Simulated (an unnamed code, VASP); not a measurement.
Given: the input of a run of the unnamed code on AlFe3.

Contents of input.yaml:

```yaml
crystal:
  lattice:
    - [0.0, 2.8481219317, 2.8481219317]
    - [2.8481219317, 0.0, 2.8481219317]
    - [2.8481219317, 2.8481219317, 0.0]
  atoms:
    - { symbol: Fe, position: [0.75, 0.75, 0.75], spin: 3.0 }
    - { symbol: Fe, position: [0.25, 0.25, 0.25], spin: 3.0 }
    - { symbol: Fe, position: [0.5, 0.5, 0.5], spin: 3.0 }
    - { symbol: Al, position: [0.0, 0.0, 0.0] }
kpoints:
  mp_grid: { grid: [8, 8, 8] }
scf:
  occupations: { method: fermi_dirac, width: 0.05 }
hamiltonian:
  xc: pbesol
  pseudopotentials: { kind: all_electron, lapw: { basis_error: 0.001 } }
magnetization:
  spin_polarized: true
output:
  forces: true
  stress: true
  eigenvalues: true
```

Potentials or basis: all-electron LAPW, scalar-relativistic.

The run is started by

```console
$ dft run input.yaml --threads 4 --pin off --max-ram 12288MiB --backend cpu --events-out ev --progress --plain --runs-dir out
```

Set up the same calculation for VASP 6.6.1. Potentials there: VASP PAW PBE potentials, release 64 (Fe, Al).

As run (the cutoff follows the program's own potentials):

INCAR

```
SYSTEM = AlFe3
PREC = Accurate ; ENCUT = 520
EDIFF = 1E-7 ; ISMEAR = -1
SIGMA = 0.05 ; LREAL = .FALSE.
LASPH = .TRUE. ; NELM = 150
ALGO = Fast ; ISIF = 2
LWAVE = .FALSE. ; LCHARG = .TRUE.
ISPIN = 2 ; MAGMOM = 3 3 3 0
LORBIT = 11 ; LMAXMIX = 4
GGA = PS ; LELF = .TRUE.
LVHAR = .TRUE. ; NBANDS = 26
```

KPOINTS

```
Automatic mesh
0
G
  8 8 8
  0 0 0
```

Contents of POSCAR:

```
AlFe3
1.0
    0.0000000000      2.8481219317      2.8481219317
    2.8481219317      0.0000000000      2.8481219317
    2.8481219317      2.8481219317      0.0000000000
Fe Al
3 1
Direct
    0.7500000000      0.7500000000      0.7500000000
    0.2500000000      0.2500000000      0.2500000000
    0.5000000000      0.5000000000      0.5000000000
    0.0000000000      0.0000000000      0.0000000000
```

Potentials or basis: VASP PAW PBE potentials, release 64 (Fe, Al).

Command:

```bash
$ cat potpaw_PBE.64/Fe/POTCAR potpaw_PBE.64/Al/POTCAR > POTCAR
$ mpirun -np 1 vasp_std > vasp.out
```

Both were run:

|  | VASP | unnamed code | unnamed code less VASP |
| --- | --- | --- | --- |
| gap on the k mesh at the Fermi level (eV) | none | none | - |
| pressure (GPa) | -3.1 | -3.3 | -0.24 |
| net moment per atom (μB) | 1.47 | 1.47 | -0.005 |
| size of the moment on the site where the two differ most (μB) | 2.34 | 2.38 | +0.042 |

VASP's potentials were made for PBE, not for PBEsol. Site moments also hang on the region over which each program counts them. A gap of «none» marks a metal or a gap that the smearing closes. The unnamed code ran all-electron here, and VASP with PAW potentials.

How long it took:

- unnamed code: 20 s of wall time on 4 threads of an Arm Neoverse V1, started by `dft run input.yaml --threads 4 --pin off --max-ram 12288MiB --backend cpu --events-out ev --progress --plain --runs-dir out`.

Each time is that of a single run on a shared host, so it is rough. A run may also have computed things that aren't shown. The unnamed code was a development build.
